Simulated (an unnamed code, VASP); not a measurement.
# One calculation of MoS2, two programs

```xyz
3
Lattice="3.1835 0.0000 0.0000 -1.5917 2.7570 0.0000 0.0000 0.0000 25.1795" Properties=species:S:1:pos:R:3 pbc="T T T"
S     1.5917    0.9190   14.6012
S     1.5917    0.9190   17.7284
Mo    0.0000    1.8380   16.1782
```

Alike in both runs: task single point; functional r2SCAN; k mesh 12 × 12 × 1; occupations gaussian, width 0.04 eV; no spin polarisation.

|  | VASP | unnamed code |
| --- | --- | --- |
| version | VASP 6.6.1 | unnamed code |
| potentials or method | VASP PAW PBE potentials, release 64 (S, Mo_sv), cutoff 440 eV | scalar-relativistic, plane waves, PAW |
| valence electrons in the cell | 26 | 26 |

The unnamed code gave:

| Item | Value |
| --- | --- |
| gap on the k mesh at the Fermi level (eV) | 1.75 |
| least direct gap on the mesh (eV) | 1.78 |
| rms of the force components (eV/Å) | 0.195 |

Problem. What did VASP give for the same quantities?

Solution. gap on the k mesh at the Fermi level (eV): 1.76; least direct gap on the mesh (eV): 1.79; rms of the force components (eV/Å): 0.194.

VASP's potentials were made for PBE, not for r2SCAN. The unnamed code's warnings: xc potential rough in thin density.

How long it took:

|  | VASP | unnamed code |
| --- | --- | --- |
| wall time | not given | 18 s |
| run on | 1 core | 4 threads |
| processor | Intel Xeon Platinum 8375C (Ice Lake) | AMD EPYC 7571 |
| launch command | `mpirun -np 1 vasp_std > vasp.out` | `dft run input.yaml --threads 4 --pin off --max-ram 10240MiB --backend cpu --events-out ev --progress --plain --runs-dir out` |

Each run was timed once on a host shared with other jobs, which can slow it. A time includes anything else that the run computed. The unnamed code was a development build. These times show the scale of the cost.
